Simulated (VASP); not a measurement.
# InSb in VASP: a series of runs, part 2 of 2

VASP 6.6.1.

**3. Single point, PBE+D3(BJ) (layers slid over each other)**

Contents of INCAR:

```
PREC     = Accurate       # precision mode
ENCUT    = 400            # plane-wave cutoff, eV
EDIFF    = 1E-6           # SCF threshold, eV
ISMEAR   = 0              # smearing method
SIGMA    = 0.05           # smearing width, eV
LREAL    = F              # projectors in reciprocal space
LASPH    = T              # aspherical terms in the spheres
NELM     = 120            # most SCF steps
ALGO     = Normal         # electronic algorithm
ISIF     = 2              # what is computed and relaxed
LWAVE    = F              # write WAVECAR
LCHARG   = F              # write CHGCAR
LDIPOL   = T            
IDIPOL   = 3            
DIPOL    = 0.5 0.5 0.385
GGA      = PE             # functional
IVDW     = 12             # dispersion correction
NBANDS   = 26             # bands
GGA_COMPAT= F            
NELMDL   = -8
```

Contents of KPOINTS:

```
Automatic mesh
0
Gamma
  6 6 1
```

Contents of POSCAR:

```
InSb
1.0
    4.6453223757      0.0000000000      0.0000000000
   -2.3226611879      4.0229671861      0.0000000000
    0.0000000000      0.0000000000     19.0491149520
In Sb
2 2
Direct
    0.3333333333      0.6666666667      0.2768925217
    0.4444444444      1.2222222222      0.5327866926
    0.6666666667      0.3333333333      0.2362314476
    0.7777777778      0.8888888889      0.4921256184
```

Potentials or basis: VASP PAW PBE potentials, release 64 (In_d, Sb).

The run is started by

```
> cat potpaw_PBE.64/In_d/POTCAR potpaw_PBE.64/Sb/POTCAR > POTCAR
> mpirun -np 1 vasp_std > vasp.out
```

OUTCAR:

```text
PREC = Accurate
   ENCUT = 400
   EDIFF = 1E-6
   ISMEAR = 0
   LREAL = F
   LASPH = T
   NELM = 120
   ISIF = 2
   GGA = PE
   IVDW = 12
   NELMDL = -8
 IVDW          = 12

 ion  position               nearest neighbor table
   1  0.333  0.667  0.277-   3 2.79   3 2.79   3 2.79
   2  0.444  0.222  0.533-   4 2.79   4 2.79   4 2.79
   3  0.667  0.333  0.236-   1 2.79   1 2.79   1 2.79
   4  0.778  0.889  0.492-   2 2.79   2 2.79   2 2.79

  LATTYP: Found a hexagonal cell.
 ALAT       =     4.6453223757
 C/A-ratio  =     4.1007089307
[... 569 lines left out ...]
  --------------------------------------------------------------------------------------
  -------------------------------------------------------------------------------------
  Total      -0.17312    -0.10386    -0.76223    -0.05998    -0.04746    -0.08221
  in kB      -0.77914    -0.46744    -3.43051    -0.26994    -0.21361    -0.36998
  external pressure =       -1.56 kB  Pullay stress =        0.00 kB

 VOLUME and BASIS-vectors are now :
 -----------------------------------------------------------------------------
  energy-cutoff  :      400.00
  volume of cell :      355.99
      direct lattice vectors                 reciprocal lattice vectors
     4.645322376  0.000000000  0.000000000     0.215270313  0.124286373  0.000000000
    -2.322661188  4.022967186  0.000000000     0.000000000  0.248572746  0.000000000
     0.000000000  0.000000000 19.049114952     0.000000000  0.000000000  0.052495877

 POSITION                                       TOTAL-FORCE (eV/Angst)
 -----------------------------------------------------------------------------------
     -0.00000      2.68198      5.27456         0.019212      0.011092      0.149648
      1.54844      0.89399     10.14911         0.013727      0.007925     -0.019413
      2.32266      1.34099      4.50000         0.003010      0.001738      0.018351
      1.54844      3.57597      9.37456        -0.035949     -0.020755     -0.148586
 -----------------------------------------------------------------------------------
    total drift:                                0.000735      0.000426     -0.000632

  FREE ENERGIE OF THE ION-ELECTRON SYSTEM (eV)
  ---------------------------------------------------
  free  energy   TOTEN  =       -13.1541712399 eV

  energy  without entropy=      -13.1540188915  energy(sigma->0) =      -13.15409507

 vacuum level on the upper side and lower side of the slab         2.931         4.177
```

OSZICAR:

```text
N       E                     dE             d eps       ncg     rms          rms(c)
DAV:   1     0.236947616770E+03    0.23695E+03   -0.12502E+04   756   0.904E+02
DAV:   2     0.654166474004E+01   -0.23041E+03   -0.22630E+03   776   0.259E+02
DAV:   3    -0.122167405462E+02   -0.18758E+02   -0.18687E+02   860   0.101E+02
[... 16 lines left out ...]
DAV:  20    -0.124088935383E+02   -0.87905E-04   -0.35328E-06   606   0.625E-03    0.390E-03
DAV:  21    -0.124089087504E+02   -0.15212E-04   -0.29828E-07   648   0.276E-03    0.159E-03
DAV:  22    -0.124089249304E+02   -0.16180E-04   -0.10192E-06   588   0.325E-03    0.134E-03
DAV:  23    -0.124089261396E+02   -0.12092E-05   -0.75083E-08   608   0.163E-03    0.580E-04
DAV:  24    -0.124089269933E+02   -0.85365E-06   -0.76685E-08   534   0.921E-04
   1 F= -.13154171E+02 E0= -.13154095E+02  d E =-.152348E-03
```

stdout:

```text
POSCAR found type information on POSCAR InSb
 POSCAR found :  2 types and       4 ions
 scaLAPACK will be used
 LDA part: xc-table for (Slater+PW92), standard interpolation
 POSCAR, INCAR and KPOINTS ok, starting setup
 FFT: planning ... GRIDC
 FFT: planning ... GRID_SOFT
 FFT: planning ... GRID
 WAVECAR not read
 entering main loop
```

Wall time 6 min (1 thread of Intel Xeon 8481C, shared host); peak memory 0.36 GiB.

What came out:

```yaml
Free_energy: -13.1542 eV
Largest_force: 0.154 eV/Å
Band_gap_on_the_k_mesh: 0.16 eV
Dispersion_energy_per_atom: -0.186 eV
```

Forces in eV/Å, atoms in the order of the input:
```
In   0.019  0.011  0.150
In   0.014  0.008 -0.019
Sb   0.003  0.002  0.018
Sb  -0.036 -0.021 -0.149
```

Levels at points of the mesh, in eV from the valence-band top:
```tsv
k point	band 15	band 16	band 17	band 18	band 19	band 20	band 21	band 22
(0.00, 0.00, 0.00)	-0.61	-0.61	0.00	0.00	0.16	0.74	2.17	3.44
(0.50, 0.00, 0.00)	-1.77	-1.28	-1.16	-0.41	0.56	1.34	1.73	2.38
(0.00, 0.50, 0.00)	-1.77	-1.21	-1.13	-0.57	0.59	1.38	1.74	2.45
```

Caveat: the cell differs from its parent crystal (layers slid over each other); semilocal functionals underestimate gaps, and a narrow one can read as zero; spin-orbit coupling is left out, which moves the levels of the heavy elements.
